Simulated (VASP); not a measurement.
Here is a VASP 6.6.1 calculation.

INCAR

```
PREC     = Accurate       # precision mode
ENCUT    = 520            # plane-wave cutoff, eV
EDIFF    = 1E-6           # SCF threshold, eV
ISMEAR   = 0              # smearing method
SIGMA    = 0.05           # smearing width, eV
LREAL    = False          # projectors in reciprocal space
LASPH    = True           # aspherical terms in the spheres
NELM     = 60             # most SCF steps
ALGO     = Normal         # electronic algorithm
ISIF     = 2              # what is computed and relaxed
LWAVE    = False          # write WAVECAR
LCHARG   = False          # write CHGCAR
GGA      = PS             # functional
NBANDS   = 14             # bands
```

File KPOINTS:

```
regular mesh
0
Gamma
  12 12 12
```

File POSCAR:

```
MgO2
1.0
    1.6529038465      0.9543044807      3.3891595087
   -1.6529038465      0.9543044807      3.3891595087
    0.0000000000     -1.9086089614      3.3891595087
Mg O
1 2
Direct
    0.0000000000      0.0000000000      0.0000000000
    0.4287860000      0.4287860000      0.4287860000
    0.5712140000      0.5712140000      0.5712140000
```

Potentials or basis: VASP PAW PBE potentials, release 64 (Mg, O).

The run is started by

```bash
$ cat potpaw_PBE.64/Mg/POTCAR potpaw_PBE.64/O/POTCAR > POTCAR
$ mpirun -np 1 vasp_std > vasp.out
```

(1) Estimate the pressure.

(2) What does it give for the band gap on the k mesh?

(3) Estimate the largest force.

Results:

(1) -4.7 GPa.

(2) 2.81 eV (least direct gap 2.87 eV).

(3) 1.198 eV/Å.

Caveat: the cell differs from its parent crystal (strain +0.030 along x and y, -0.030 along z); the stress differs along the axes, from -11 to 8 GPa; the PAW data sets were made with another functional, which shifts forces and pressure a little.

Cost: the PBEsol single point behind this (3 atoms in its input) needed 1.8 min on one MPI rank of Intel Xeon Platinum 8488C (Sapphire Rapids). The host was shared with other jobs, which can slow a run.
